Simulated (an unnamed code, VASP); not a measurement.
One calculation of NiSb, two programs

```
CELL_PARAMETERS angstrom
3.97105 0.00000 0.00000
-1.98553 3.43903 0.00000
0.00000 0.00000 5.16801
ATOMIC_POSITIONS crystal
Ni 0.00000 0.00000 0.00000
Ni 0.00000 0.00000 0.50000
Sb 0.33333 0.66667 0.25000
Sb 0.66667 0.33333 0.75000
```

Alike in both runs: functional PBE; k mesh 10 × 10 × 8; occupations gaussian, width 0.05 eV; collinear spin.

The unnamed code relaxed the structure, and its values are those at the end. VASP's run is a single point on that final structure, the one shown.

|  | VASP | unnamed code |
| --- | --- | --- |
| version | VASP 6.6.1 | unnamed code |
| potentials or method | VASP PAW PBE potentials, release 64 (Ni, Sb) | scalar-relativistic, plane waves, PAW |
| plane-wave cutoff (eV) | 520 | 420 |
| valence electrons in the cell | 30 | 66 |

The unnamed code gave:

- gap on the k mesh at the Fermi level (eV): none
- pressure (GPa): 0.0
- net moment per atom (μB): 0.00

Task: Which values does VASP return?

Result: gap on the k mesh at the Fermi level (eV): none; pressure (GPa): -0.2; net moment per atom (μB): 0.00.

A gap of «none» marks a metal or a gap that the smearing closes. VASP's potentials hold 30 valence electrons a cell and the unnamed code's 66, so a difference there can come from the potentials and not from the codes. The unnamed code's warnings: seeded moment not kept.

Neither program's run includes spin-orbit coupling.

How long it took:

- unnamed code: 34 s of wall time on 4 threads of an Arm Neoverse V2, started by `dft run input.yaml --threads 4 --pin off --max-ram 7168MiB --backend cpu --events-out ev --progress --plain --runs-dir out`.

Each run was timed once on a shared host, so it is rough. The unnamed code's time covers its whole relaxation, of 4 steps. The unnamed code was a development build. These times show the scale of the cost.
